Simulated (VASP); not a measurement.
# MgSe (v.bB) (F-43m) in VASP: a series of runs

MgSe (v.bB) is run at these levels: PBEsol; tasks: single point.

All numbers are computed with VASP 6.6.1; they aren't measurements. Logs are shortened: lines on timing, memory, paths and dates and some standing lists are left out, and cuts for length are marked.

## 1. The cell of the first run

Symmetry: F-43m, No. 216, cubic system. The conventional cell has a = 5.937 Å, b = 5.937 Å, c = 5.937 Å, α = 90.00°, β = 90.00°, γ = 90.00°. Mg (site symmetry -43m) has 4 Se at 2.57 Å within 3.4 Å. Within 3.4 Å of Se (site symmetry -43m) lie 4 Mg at 2.57 Å.

## 2. Single point, PBEsol

INCAR reads:

```
SYSTEM = MgSe
ALGO = Normal ; EDIFF = 1E-6
ENCUT = 600 ; GGA = PS
GGA_COMPAT = .False. ; ISIF = 2
ISMEAR = 0 ; LASPH = .True.
LCHARG = .False. ; LREAL = .False.
LWAVE = .False. ; NBANDS = 11
NELM = 120 ; PREC = Accurate
SIGMA = 0.02
```

KPOINTS reads:

```
k-points
0
Gamma
  8 8 8
  0 0 0
```

POSCAR reads:

```
MgSe
1.0
    0.0000000000      2.9684320560      2.9684320560
    2.9684320560      0.0000000000      2.9684320560
    2.9684320560      2.9684320560      0.0000000000
Mg Se
1 1
Direct
    0.0000000000      0.0000000000      0.0000000000
    0.2500000000      0.2500000000      0.2500000000
```

Potentials or basis: VASP PAW PBE potentials, release 64 (Mg, Se).

Command:

```console
$ cat potpaw_PBE.64/Mg/POTCAR potpaw_PBE.64/Se/POTCAR > POTCAR
$ mpirun -np 1 vasp_std > vasp.out
```

OUTCAR:

```text
SYSTEM = MgSe
   EDIFF = 1E-6
   ENCUT = 600
   GGA = PS
   ISIF = 2
   ISMEAR = 0
   LASPH = .True.
   LREAL = .False.
   NELM = 120
   PREC = Accurate

 ion  position               nearest neighbor table
   1  0.000  0.000  0.000-   2 2.57   2 2.57   2 2.57   2 2.57
   2  0.250  0.250  0.250-   1 2.57   1 2.57   1 2.57   1 2.57

  LATTYP: Found a face centered cubic cell.
 ALAT       =     5.9368641120

  Lattice vectors:

 A1 = (   0.0000000000,   2.9684320560,   2.9684320560)
 A2 = (   2.9684320560,   0.0000000000,   2.9684320560)
 A3 = (   2.9684320560,   2.9684320560,   0.0000000000)

Analysis of symmetry for initial positions (statically):
=====================================================================
 Subroutine PRICEL returns:
 Original cell was already a primitive cell.

 Routine SETGRP: Setting up the symmetry group for a
 face centered cubic supercell.

 Subroutine GETGRP returns: Found 24 space group operations
 (whereof 24 operations were pure point group operations)
 out of a pool of 48 trial point group operations.

The static configuration has the point symmetry T_d .

Analysis of symmetry for dynamics (positions and initial velocities):
=====================================================================
 Subroutine PRICEL returns:
 Original cell was already a primitive cell.

 Routine SETGRP: Setting up the symmetry group for a
 face centered cubic supercell.

 Subroutine GETGRP returns: Found 24 space group operations
 (whereof 24 operations were pure point group operations)
 out of a pool of 48 trial point group operations.

The dynamic configuration has the point symmetry T_d .

 Subroutine INISYM returns: Found 24 space group operations
 (whereof 24 operations are pure point group operations),
 and found     1 'primitive' translations

----------------------------------------------------------------------------------------

                                     Primitive cell

  volume of cell :      52.3132

  direct lattice vectors                    reciprocal lattice vectors
     0.000000000  2.968432056  2.968432056    -0.168439092  0.168439092  0.168439092
     2.968432056  0.000000000  2.968432056     0.168439092 -0.168439092  0.168439092
     2.968432056  2.968432056  0.000000000     0.168439092  0.168439092 -0.168439092

  length of vectors
     4.197996873  4.197996873  4.197996873     0.291745065  0.291745065  0.291745065

  position of ions in fractional coordinates (direct lattice)
     0.000000000  0.000000000  0.000000000
     0.250000000  0.250000000  0.250000000

  ion indices of the primitive-cell ions
   primitive index   ion index
                 1           1
                 2           2

----------------------------------------------------------------------------------------

 KPOINTS: k-points

Automatic generation of k-mesh.
 Grid dimensions read from file:
 generate k-points for:    8    8    8

 Generating k-lattice:

  Cartesian coordinates                     Fractional coordinates (reciprocal lattice)
    -0.021054886  0.021054886  0.021054886     0.125000000  0.000000000  0.000000000
     0.021054886 -0.021054886  0.021054886     0.000000000  0.125000000  0.000000000
     0.021054886  0.021054886 -0.021054886     0.000000000  0.000000000  0.125000000

  Length of vectors
     0.036468133  0.036468133  0.036468133

  Shift w.r.t. Gamma in fractional coordinates (k-lattice)
     0.000000000  0.000000000  0.000000000

 Subroutine IBZKPT returns following result:
 ===========================================

 Found     29 irreducible k-points:

 Following reciprocal coordinates:
            Coordinates               Weight
  0.000000  0.000000  0.000000      1.000000
  0.125000  0.000000  0.000000      8.000000
  0.250000  0.000000  0.000000      8.000000
  0.375000  0.000000  0.000000      8.000000
  0.500000  0.000000  0.000000      4.000000
  0.125000  0.125000  0.000000      6.000000
[... 16 lines left out ...]
  0.500000  0.250000  0.125000     48.000000
 -0.375000  0.250000  0.125000     24.000000
 [... further k-points ...]
   k-points           NKPTS =     29   k-points in BZ     NKDIM =     29   number of bands    NBANDS=     11
   number of dos      NEDOS =    301   number of ions     NIONS =      2
   total plane-waves  NPLWV =  46656
   dimension x,y,z NGX =    36 NGY =   36 NGZ =   36
   dimension x,y,z NGXF=    72 NGYF=   72 NGZF=   72
   ions per type =               1   1
   NGX,Y,Z   is equivalent  to a cutoff of  14.26, 14.26, 14.26 a.u.
   NGXF,Y,Z  is equivalent  to a cutoff of  28.51, 28.51, 28.51 a.u.
 SYSTEM =  MgSe
   PREC   = accura    normal or accurate (medium, high low for compatibility)
   ISTART =      0    job   : 0-new  1-cont  2-samecut
   ICHARG =      2    charge: 1-file 2-atom 10-const
   ISPIN  =      1    spin polarized calculation?
   LNONCOLLINEAR =      F non collinear calculations
   LSORBIT =      F    spin-orbit coupling
   LASPH  =      T    aspherical Exc in radial PAW
   ENCUT  =  600.0 eV  44.10 Ry    6.64 a.u.   8.38  8.38  8.38*2*pi/ulx,y,z
   NELM   =    120;   NELMIN=  2; NELMDL= -5     # of ELM steps
   EDIFF  = 0.1E-05   stopping-criterion for ELM
   LREAL  =      F    real-space projection
   EDIFFG = 0.1E-04   stopping-criterion for IOM
   NSW    =      0    number of steps for IOM
   IBRION =     -1    ionic relax: 0-MD 1-quasi-New 2-CG
   NFREE  =      0    steps in history (QN), initial steepest desc. (CG)
   ISIF   =      2    stress and relaxation
   ISYM   =      2    0-nonsym 1-usesym 2-fastsym
   POTIM  = 0.5000    time-step for ionic-motion
   TEBEG  =    0.0;   TEEND  =   0.0 temperature during run
   PSTRESS=    0.0 pullay stress
   NELECT =       8.0000    total number of electrons
   NUPDOWN=      -1.0000    fix difference up-down
   EMIN   =  10.00;   EMAX   =-10.00  energy-range for DOS
   EFERMI =   0.00;   METHOD = LEGACY
   ISMEAR =     0;   SIGMA  =   0.02  broadening in eV -4-tet -1-fermi 0-gaus
   EFERMI_NEDOS =   21; number of points for ismear=-14 and -15
   IALGO  =     38    algorithm
   IMIX   =      4    mixing-type and parameters
     AMIX     =   0.40;   BMIX     =  1.00
     AMIX_MAG =   1.60;   BMIX_MAG =  1.00
  volume/ion in A,a.u.               =      26.16       176.51
  Fermi-wavevector in a.u.,A,eV,Ry     =   0.875456  1.654372 10.427824  0.766423
  Thomas-Fermi vector in A             =   1.995129
   LORBIT       =      0    0 simple, 1 ext, 2 COOP (PROOUT), +10 PAW based schemes
   GGA     = PS    functional components
   LHFCALC =     F    Hartree Fock is set to
   AEXX    =    0.0000 exact exchange contribution
   IVDW    =     0    specifies the selected vdW correction
   LEPSILON=     F    determine dielectric tensor
   LRPA    =     F    only Hartree local field effects (RPA)
 non-spin polarized calculation
 Gauss-broadening in eV      SIGMA  =   0.02
  energy-cutoff  :      600.00
  volume of cell :       52.31
 maximum number of plane-waves:      1807
 NGX is ok and might be reduce to    36
   NGX = 17   NGY = 17   NGZ = 17

 number of electron       8.0000000 magnetization

 Free energy of the ion-electron system (eV)
  ---------------------------------------------------
  ext. energy  EPLUGINS =         0.00000000
  ---------------------------------------------------
  free energy    TOTEN  =        -8.00604603 eV

  energy without entropy =       -8.00604603  energy(sigma->0) =       -8.00604603

 E-fermi :   0.7133     XC(G=0):  -8.3733

 val. band max:        0.6099504282   @ k =   0.0000   0.0000   0.0000
 cond. band min:       3.1324201920   @ k =   0.0000   0.0000   0.0000
 fundamental gap:      2.5224697638
 Fermi energy:         0.7132784081

 k-point     1 :       0.0000    0.0000    0.0000
  band No.  band energies     occupation
      1     -11.0303      2.00000
      2       0.6100      2.00000
      3       0.6100      2.00000
      4       0.6100      2.00000
      5       3.1324      0.00000
      6       7.6793      0.00000
      7       7.6793      0.00000
      8       7.6793      0.00000
      9      10.8690      0.00000
     10      10.8690      0.00000
     11      12.1808      0.00000

 k-point     2 :       0.1250    0.0000    0.0000
  band No.  band energies     occupation
      1     -10.9562      2.00000
      2      -0.1859      2.00000
      3       0.5488      2.00000
      4       0.5488      2.00000
      5       3.8901      0.00000
      6       7.5071      0.00000
      7       7.8551      0.00000
      8       7.8551      0.00000
      9      10.3051      0.00000
     10      10.3051      0.00000
     11      12.1439      0.00000

 k-point     3 :       0.2500    0.0000    0.0000
  band No.  band energies     occupation
      1     -10.7660      2.00000
      2      -1.4040      2.00000
      3       0.4118      2.00000
      4       0.4118      2.00000
      5       4.6991      0.00000
      6       7.7041      0.00000
      7       7.9311      0.00000
      8       7.9311      0.00000
      9      10.2831      0.00000
     10      10.2831      0.00000
     11      11.3349      0.00000

 k-point     4 :       0.3750    0.0000    0.0000
  band No.  band energies     occupation
      1     -10.5562      2.00000
      2      -2.3149      2.00000
      3       0.2877      2.00000
      4       0.2877      2.00000
      5       4.8000      0.00000
      6       7.6271      0.00000
      7       7.6271      0.00000
      8       8.4127      0.00000
      9      11.3692      0.00000
     10      11.5390      0.00000
     11      11.5390      0.00000

 k-point     5 :       0.5000    0.0000    0.0000
  band No.  band energies     occupation
      1     -10.4624      2.00000
      2      -2.6523      2.00000
      3       0.2395      2.00000
      4       0.2395      2.00000
      5       4.7551      0.00000
      6       7.4725      0.00000
      7       7.4725      0.00000
      8       8.6385      0.00000
      9      12.0750      0.00000
     10      13.3889      0.00000
     11      13.3889      0.00000
[... 211 lines left out ...]
 k-point    21 :       0.5000    0.5000    0.0000
  band No.  band energies     occupation
      1     -10.2774      2.00000
      2      -2.3671      2.00000
      3      -0.5170      2.00000
      4      -0.5170      2.00000
      5       3.8944      0.00000
      6       5.4288      0.00000
      7      11.2478      0.00000
      8      11.8137      0.00000
      9      11.8137      0.00000
     10      14.2002      0.00000
     11      14.2002      0.00000

 k-point    22 :       0.3750    0.2500    0.1250
  band No.  band energies     occupation
      1     -10.6193      2.00000
      2      -1.6204      2.00000
      3      -0.3195      2.00000
      4       0.1836      2.00000
      5       5.6170      0.00000
      6       6.6409      0.00000
      7       7.4774      0.00000
      8       8.9723      0.00000
      9       9.6199      0.00000
     10      12.1805      0.00000
     11      13.7715      0.00000

 k-point    23 :       0.5000    0.2500    0.1250
  band No.  band energies     occupation
      1     -10.4458      2.00000
      2      -2.1100      2.00000
      3      -0.6937      2.00000
      4      -0.0084      2.00000
      5       5.8915      0.00000
      6       6.5792      0.00000
      7       7.7877      0.00000
      8       8.9196      0.00000
      9      10.6696      0.00000
     10      12.7554      0.00000
     11      13.6998      0.00000

 k-point    24 :      -0.3750    0.2500    0.1250
  band No.  band energies     occupation
      1     -10.3695      2.00000
      2      -2.3166      2.00000
      3      -0.8066      2.00000
      4      -0.1093      2.00000
      5       5.9561      0.00000
      6       6.3334      0.00000
      7       8.6522      0.00000
      8       8.8735      0.00000
      9      10.8105      0.00000
     10      12.4274      0.00000
     11      14.0034      0.00000

 [... further k-points ...]
[... 5 lines left out ...]
  --------------------------------------------------------------------------------------
  -------------------------------------------------------------------------------------
  Total        0.0009337      0.0009337      0.0009337      0.0000000      0.0000000     -0.0000000
  in kB        0.0285965      0.0285965      0.0285965      0.0000000      0.0000000     -0.0000000
  external PRESSURE =       0.0285965 kB  Pullay stress =       0.0000000 kB

 VOLUME and BASIS-vectors are now :
 -----------------------------------------------------------------------------
  energy-cutoff  :      600.00
  volume of cell :       52.31
      direct lattice vectors                 reciprocal lattice vectors
     0.000000000  2.968432056  2.968432056    -0.168439092  0.168439092  0.168439092
     2.968432056  0.000000000  2.968432056     0.168439092 -0.168439092  0.168439092
     2.968432056  2.968432056  0.000000000     0.168439092  0.168439092 -0.168439092

 POSITION                                       TOTAL-FORCE (eV/Angst)
 -----------------------------------------------------------------------------------
      0.00000      0.00000      0.00000        -0.000000     -0.000000     -0.000000
      1.48422      1.48422      1.48422         0.000000      0.000000      0.000000
 -----------------------------------------------------------------------------------
    total drift:                                0.000000      0.000000      0.000000

  FREE ENERGIE OF THE ION-ELECTRON SYSTEM (eV)
  ---------------------------------------------------
  free  energy   TOTEN  =        -8.0060460279 eV

  energy  without entropy=       -8.0060460279  energy(sigma->0) =       -8.00604603
```

Wall time 8.9 s (1 thread of Intel Xeon 6975P-C (Granite Rapids), shared host); peak memory 0.2 GiB.

Results:

```yaml
Free_energy: -8.0060 eV
Pressure: 0.0 GPa
Band_gap_on_the_k_mesh: 2.52 eV, direct
```

Caveat: the PAW data sets were made with another functional, which shifts forces and pressure a little.

## 3. Single point, PBEsol

INCAR reads:

```
PREC = Accurate
ENCUT = 600
EDIFF = 1E-6
ISMEAR = 0
SIGMA = 0.02
LREAL = False
LASPH = True
NELM = 120
ALGO = Normal
ISIF = 2
LWAVE = False
LCHARG = True
GGA = PS
LELF = True
LVHAR = True
NBANDS = 11
GGA_COMPAT = False
```

KPOINTS reads:

```
regular mesh
0
Gamma
  8 8 8
```

POSCAR is that of step 2.

Potentials or basis: VASP PAW PBE potentials, release 64 (Mg, Se).

Command:

```console
$ cat potpaw_PBE.64/Mg/POTCAR potpaw_PBE.64/Se/POTCAR > POTCAR
$ mpirun -np 1 vasp_std > vasp.out
```

Run time: 9.9 s. Hardware: 1 thread of Intel Xeon 6975P-C (Granite Rapids), shared host; peak memory 0.2 GiB.

It converged, with:

* Free energy: -8.0060 eV
* Pressure: 0.0 GPa
* Band gap on the k mesh: 2.52 eV, direct

Levels at points of the mesh, in eV from the valence-band top:
| k point | band 1 | band 2 | band 3 | band 4 | band 5 | band 6 | band 7 | band 8 |
| --- | --- | --- | --- | --- | --- | --- | --- | --- |
| (0.00, 0.00, 0.00) | -11.64 | 0.00 | 0.00 | 0.00 | 2.52 | 7.07 | 7.07 | 7.07 |
| (0.50, 0.00, 0.00) | -11.07 | -3.26 | -0.37 | -0.37 | 4.15 | 6.86 | 6.86 | 8.03 |
| (0.50, 0.50, 0.00) | -10.89 | -2.98 | -1.13 | -1.13 | 3.28 | 4.82 | 10.64 | 11.20 |

Caveat: the PAW data sets were made with another functional, which shifts forces and pressure a little. Expect the measured gap to be larger: semilocal functionals such as PBEsol lack the derivative discontinuity.
